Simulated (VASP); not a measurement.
# CdS5 (P6/mmm) in VASP: single point with PBE

Aim: the single point of CdS5 with PBE.

All numbers are computed with VASP 6.6.1; they aren't measurements. Logs are shortened: lines on timing, memory, paths and dates and some standing lists are left out, and cuts for length are marked.

**1. The cell of the first run**

It takes space group P6/mmm (No. 191, hexagonal). Conventional cell: a = 6.800 Å, b = 6.800 Å, c = 3.152 Å, α = 90.00°, β = 90.00°, γ = 120.00°. Within 4.1 Å of Cd (site symmetry 6/mmm) lie 2 Cd at 3.15 Å and 18 S at 3.75 to 3.93 Å. S (site symmetry -6m2) has 8 S at 2.52 to 3.15 Å within 3.3 Å. Within 3.4 Å of S (site symmetry mmm) lie 10 S at 2.52 to 3.40 Å.

The cell was generated, and may not be a known phase.

**2. Single point, PBE**

Input file INCAR:

```
ALGO     = Normal         # electronic algorithm
EDIFF    = 1E-6           # SCF threshold, eV
ENCUT    = 500            # plane-wave cutoff, eV
GGA      = PE             # functional
GGA_COMPAT= F            
ISIF     = 2              # what is computed and relaxed
ISMEAR   = 0              # smearing method
LASPH    = T              # aspherical terms in the spheres
LCHARG   = F              # write CHGCAR
LREAL    = F              # projectors in reciprocal space
LWAVE    = F              # write WAVECAR
NBANDS   = 30             # bands
NELM     = 120            # most SCF steps
PREC     = Accurate       # precision mode
SIGMA    = 0.2            # smearing width, eV
```

Input file KPOINTS:

```
k-points
0
Gamma
  3 3 4
```

Input file POSCAR:

```
CdS5
1.0
    6.7997164949      0.0000000000      0.0000000000
   -3.3998582475      5.8887272231      0.0000000000
    0.0000000000      0.0000000000      3.1522798378
Cd S
1 5
Direct
    0.0000000000      0.0000000000      0.0000000000
    0.3333333333      0.6666666667      0.0000000000
    0.6666666667      0.3333333333      0.0000000000
    0.5000000000      0.0000000000      0.5000000000
    0.5000000000      0.5000000000      0.5000000000
    0.0000000000      0.5000000000      0.5000000000
```

Potentials or basis: VASP PAW PBE potentials, release 64 (Cd, S).

Command:

```bash
$ cat potpaw_PBE.64/Cd/POTCAR potpaw_PBE.64/S/POTCAR > POTCAR
$ mpirun -np 1 vasp_std > vasp.out
```

OUTCAR:

```text
EDIFF = 1E-6
   ENCUT = 500
   GGA = PE
   ISIF = 2
   ISMEAR = 0
   LASPH = T
   LREAL = F
   NELM = 120
   PREC = Accurate

 ion  position               nearest neighbor table
   1  0.000  0.000  0.000-
   2  0.333  0.667  0.000-   6 2.52   6 2.52   4 2.52   4 2.52   5 2.52   5 2.52
   3  0.667  0.333  0.000-   6 2.52   6 2.52   4 2.52   4 2.52   5 2.52   5 2.52
   4  0.500  0.000  0.500-   2 2.52   3 2.52   2 2.52   3 2.52
   5  0.500  0.500  0.500-   2 2.52   3 2.52   2 2.52   3 2.52
   6  0.000  0.500  0.500-   2 2.52   3 2.52   2 2.52   3 2.52

  LATTYP: Found a hexagonal cell.
 ALAT       =     6.7997164949
 C/A-ratio  =     0.4635898923

  Lattice vectors:

 A1 = (   6.7997164949,   0.0000000000,   0.0000000000)
 A2 = (  -3.3998582475,   5.8887272231,   0.0000000000)
 A3 = (   0.0000000000,   0.0000000000,   3.1522798378)

Analysis of symmetry for initial positions (statically):
=====================================================================
 Subroutine PRICEL returns:
 Original cell was already a primitive cell.

 Routine SETGRP: Setting up the symmetry group for a
 hexagonal supercell.

 Subroutine GETGRP returns: Found 24 space group operations
 (whereof 24 operations were pure point group operations)
 out of a pool of 24 trial point group operations.

The static configuration has the point symmetry D_6h.

Analysis of symmetry for dynamics (positions and initial velocities):
=====================================================================
 Subroutine PRICEL returns:
 Original cell was already a primitive cell.

 Routine SETGRP: Setting up the symmetry group for a
 hexagonal supercell.

 Subroutine GETGRP returns: Found 24 space group operations
 (whereof 24 operations were pure point group operations)
 out of a pool of 24 trial point group operations.

The dynamic configuration has the point symmetry D_6h.

 Subroutine INISYM returns: Found 24 space group operations
 (whereof 24 operations are pure point group operations),
 and found     1 'primitive' translations

----------------------------------------------------------------------------------------

                                     Primitive cell

  volume of cell :     126.2226

  direct lattice vectors                    reciprocal lattice vectors
     6.799716495  0.000000000  0.000000000     0.147064955  0.084907991  0.000000000
    -3.399858248  5.888727223  0.000000000     0.000000000  0.169815983  0.000000000
     0.000000000  0.000000000  3.152279838     0.000000000  0.000000000  0.317230719

  length of vectors
     6.799716495  6.799716495  3.152279838     0.169815983  0.169815983  0.317230719

  position of ions in fractional coordinates (direct lattice)
     0.000000000  0.000000000  0.000000000
     0.333333333  0.666666667  0.000000000
     0.666666667  0.333333333  0.000000000
     0.500000000  0.000000000  0.500000000
     0.500000000  0.500000000  0.500000000
     0.000000000  0.500000000  0.500000000

  ion indices of the primitive-cell ions
   primitive index   ion index
                 1           1
                 2           2
                 3           3
                 4           4
                 5           5
                 6           6

----------------------------------------------------------------------------------------

 KPOINTS: k-points

Automatic generation of k-mesh.
 Grid dimensions read from file:
 generate k-points for:    3    3    4

 Generating k-lattice:

  Cartesian coordinates                     Fractional coordinates (reciprocal lattice)
     0.049021652  0.028302664  0.000000000     0.333333333  0.000000000  0.000000000
     0.000000000  0.056605328  0.000000000     0.000000000  0.333333333  0.000000000
     0.000000000  0.000000000  0.079307680     0.000000000  0.000000000  0.250000000

  Length of vectors
     0.056605328  0.056605328  0.079307680

  Shift w.r.t. Gamma in fractional coordinates (k-lattice)
     0.000000000  0.000000000  0.000000000

 Subroutine IBZKPT returns following result:
 ===========================================

 Found      9 irreducible k-points:

 Following reciprocal coordinates:
            Coordinates               Weight
  0.000000  0.000000  0.000000      1.000000
  0.333333  0.000000  0.000000      6.000000
  0.333333  0.333333  0.000000      2.000000
  0.000000  0.000000  0.250000      2.000000
  0.333333  0.000000  0.250000     12.000000
  0.333333  0.333333  0.250000      4.000000
  0.000000  0.000000  0.500000      1.000000
  0.333333  0.000000  0.500000      6.000000
  0.333333  0.333333  0.500000      2.000000
   k-points           NKPTS =      9   k-points in BZ     NKDIM =      9   number of bands    NBANDS=     30
   number of dos      NEDOS =    301   number of ions     NIONS =      6
   total plane-waves  NPLWV =  60000
   dimension x,y,z NGX =    50 NGY =   50 NGZ =   24
   dimension x,y,z NGXF=   100 NGYF=  100 NGZF=   48
   ions per type =               1   5
   NGX,Y,Z   is equivalent  to a cutoff of  12.22, 12.22, 12.66 a.u.
   NGXF,Y,Z  is equivalent  to a cutoff of  24.45, 24.45, 25.31 a.u.
 SYSTEM =  unknown system
   PREC   = accura    normal or accurate (medium, high low for compatibility)
   ISTART =      0    job   : 0-new  1-cont  2-samecut
   ICHARG =      2    charge: 1-file 2-atom 10-const
   ISPIN  =      1    spin polarized calculation?
   LNONCOLLINEAR =      F non collinear calculations
   LSORBIT =      F    spin-orbit coupling
   LASPH  =      T    aspherical Exc in radial PAW
   ENCUT  =  500.0 eV  36.75 Ry    6.06 a.u.  12.40 12.40  5.75*2*pi/ulx,y,z
   NELM   =    120;   NELMIN=  2; NELMDL= -5     # of ELM steps
   EDIFF  = 0.1E-05   stopping-criterion for ELM
   LREAL  =      F    real-space projection
   EDIFFG = 0.1E-04   stopping-criterion for IOM
   NSW    =      0    number of steps for IOM
   IBRION =     -1    ionic relax: 0-MD 1-quasi-New 2-CG
   NFREE  =      0    steps in history (QN), initial steepest desc. (CG)
   ISIF   =      2    stress and relaxation
   ISYM   =      2    0-nonsym 1-usesym 2-fastsym
   POTIM  = 0.5000    time-step for ionic-motion
   TEBEG  =    0.0;   TEEND  =   0.0 temperature during run
   PSTRESS=    0.0 pullay stress
   NELECT =      42.0000    total number of electrons
   NUPDOWN=      -1.0000    fix difference up-down
   EMIN   =  10.00;   EMAX   =-10.00  energy-range for DOS
   EFERMI =   0.00;   METHOD = LEGACY
   ISMEAR =     0;   SIGMA  =   0.20  broadening in eV -4-tet -1-fermi 0-gaus
   EFERMI_NEDOS =   21; number of points for ismear=-14 and -15
   IALGO  =     38    algorithm
   IMIX   =      4    mixing-type and parameters
     AMIX     =   0.40;   BMIX     =  1.00
     AMIX_MAG =   1.60;   BMIX_MAG =  1.00
  volume/ion in A,a.u.               =      21.04       141.97
  Fermi-wavevector in a.u.,A,eV,Ry     =   1.134433  2.143768 17.509864  1.286939
  Thomas-Fermi vector in A             =   2.271137
   LORBIT       =      0    0 simple, 1 ext, 2 COOP (PROOUT), +10 PAW based schemes
   GGA     = PE    functional components
   LHFCALC =     F    Hartree Fock is set to
   AEXX    =    0.0000 exact exchange contribution
   IVDW    =     0    specifies the selected vdW correction
   LEPSILON=     F    determine dielectric tensor
   LRPA    =     F    only Hartree local field effects (RPA)
 non-spin polarized calculation
 Gauss-broadening in eV      SIGMA  =   0.20
  energy-cutoff  :      500.00
  volume of cell :      126.22
 maximum number of plane-waves:      3246
 NGX is ok and might be reduce to    50
   NGX = 25   NGY = 25   NGZ = 11

 number of electron      42.0000015 magnetization

 Free energy of the ion-electron system (eV)
  ---------------------------------------------------
  ext. energy  EPLUGINS =         0.00000000
  ---------------------------------------------------
  free energy    TOTEN  =       -17.67660009 eV

  energy without entropy =      -17.65950702  energy(sigma->0) =      -17.66805356

 E-fermi :   4.1216     XC(G=0):  -9.7511

 val. band max:        3.9148703835   @ k =   0.3333   0.0000   0.0000
 cond. band min:       4.4552834853   @ k =   0.3333   0.3333   0.5000
 fundamental gap:      0.5404131018
 Fermi energy:         4.1216042359

 k-point     1 :       0.0000    0.0000    0.0000
  band No.  band energies     occupation
      1     -12.3693      2.00000
      2     -10.3690      2.00000
      3      -9.0381      2.00000
      4      -9.0381      2.00000
      5      -4.6937      2.00000
      6      -4.1756      2.00000
[... 22 lines left out ...]
     29       9.1526      0.00000
     30      10.1475      0.00000

 k-point     2 :       0.3333    0.0000    0.0000
  band No.  band energies     occupation
      1     -12.1244      2.00000
      2     -11.1527      2.00000
      3      -9.0454      2.00000
      4      -7.9335      2.00000
      5      -5.7242      2.00000
      6      -4.1773      2.00000
[... 22 lines left out ...]
     29       9.2605      0.00000
     30      10.7063      0.00000

 k-point     3 :       0.3333    0.3333    0.0000
  band No.  band energies     occupation
      1     -11.7195      2.00000
      2     -11.7195      2.00000
      3      -9.0584      2.00000
      4      -6.8280      2.00000
      5      -6.8280      2.00000
      6      -4.1773      2.00000
[... 22 lines left out ...]
     29      10.1894      0.00000
     30      10.1894      0.00000

 k-point     4 :       0.0000    0.0000    0.2500
  band No.  band energies     occupation
      1     -11.5837      2.00000
      2      -9.7470      2.00000
      3      -8.4570      2.00000
      4      -8.4570      2.00000
      5      -6.2575      2.00000
      6      -3.7787      2.00000
[... 22 lines left out ...]
     29      10.7275      0.00000
     30      11.4945      0.00000

 k-point     5 :       0.3333    0.0000    0.2500
  band No.  band energies     occupation
      1     -11.3502      2.00000
      2     -10.4394      2.00000
      3      -8.4641      2.00000
      4      -7.6264      2.00000
      5      -6.4823      2.00000
      6      -3.7834      2.00000
[... 22 lines left out ...]
     29      10.3748      0.00000
     30      11.5960      0.00000

 k-point     6 :       0.3333    0.3333    0.2500
  band No.  band energies     occupation
      1     -10.9671      2.00000
      2     -10.9671      2.00000
      3      -8.4745      2.00000
      4      -6.9408      2.00000
      5      -6.9408      2.00000
      6      -3.7827      2.00000
[... 22 lines left out ...]
     29      10.2944      0.00000
     30      11.4535      0.00000

 k-point     7 :       0.0000    0.0000    0.5000
  band No.  band energies     occupation
      1      -9.5236      2.00000
      2      -9.1327      2.00000
      3      -8.8125      2.00000
      4      -7.6199      2.00000
      5      -7.6199      2.00000
      6      -4.0375      2.00000
[... 22 lines left out ...]
     29       9.1342      0.00000
     30      11.3640      0.00000

 k-point     8 :       0.3333    0.0000    0.5000
  band No.  band energies     occupation
      1      -9.3926      2.00000
      2      -8.9871      2.00000
      3      -8.9065      2.00000
      4      -8.0846      2.00000
      5      -7.6270      2.00000
      6      -3.8924      2.00000
[... 22 lines left out ...]
     29       9.7453      0.00000
     30      11.8920      0.00000

 k-point     9 :       0.3333    0.3333    0.5000
  band No.  band energies     occupation
      1      -9.2003      2.00000
      2      -9.2003      2.00000
      3      -8.5450      2.00000
      4      -8.5450      2.00000
      5      -7.6317      2.00000
      6      -3.8822      2.00000
[... 22 lines left out ...]
     29       9.2043      0.00000
     30      12.4186      0.00000

------------------------ aborting loop because EDIFF is reached ----------------------------------------

  FORCE on cell =-STRESS in cart. coord.  units (eV):
  Direction    XX          YY          ZZ          XY          YZ          ZX
  --------------------------------------------------------------------------------------
  -------------------------------------------------------------------------------------
  Total       -0.3175826     -0.3175826      0.2686020      0.0000000      0.0000000      0.0000000
  in kB       -4.0311624     -4.0311624      3.4094385      0.0000000      0.0000000      0.0000000
  external PRESSURE =      -1.5509621 kB  Pullay stress =       0.0000000 kB

 VOLUME and BASIS-vectors are now :
 -----------------------------------------------------------------------------
  energy-cutoff  :      500.00
  volume of cell :      126.22
      direct lattice vectors                 reciprocal lattice vectors
     6.799716495  0.000000000  0.000000000     0.147064955  0.084907991  0.000000000
    -3.399858248  5.888727223  0.000000000     0.000000000  0.169815983  0.000000000
     0.000000000  0.000000000  3.152279838     0.000000000  0.000000000  0.317230719

 POSITION                                       TOTAL-FORCE (eV/Angst)
 -----------------------------------------------------------------------------------
      0.00000      0.00000      0.00000         0.000000      0.000000      0.000000
     -0.00000      3.92582      0.00000         0.000000      0.000000      0.000000
      3.39986      1.96291      0.00000        -0.000000     -0.000000      0.000000
      3.39986      0.00000      1.57614         0.000000      0.000000      0.000000
      1.69993      2.94436      1.57614         0.000000      0.000000      0.000000
     -1.69993      2.94436      1.57614         0.000000      0.000000      0.000000
 -----------------------------------------------------------------------------------
    total drift:                               -0.000000     -0.000000     -0.000000

  FREE ENERGIE OF THE ION-ELECTRON SYSTEM (eV)
  ---------------------------------------------------
  free  energy   TOTEN  =       -17.6766000910 eV

  energy  without entropy=      -17.6595070242  energy(sigma->0) =      -17.66805356
```

Run time: 23 s. Hardware: 1 thread of Intel Xeon 8481C, shared host; peak memory 0.23 GiB.

Results:

| Quantity | Value |
| --- | --- |
| Free energy | -17.6766 eV |
| Pressure | -0.2 GPa |
| Band gap on the k mesh | zero (bands 21 and 22 overlap by 1.13 eV) |

Caveat: the k points lie up to 0.50 Å⁻¹ apart, too coarse for converged energies and pressures of a metal.

The gap in the log of VASP goes by the Fermi energy; the results here count the filled bands.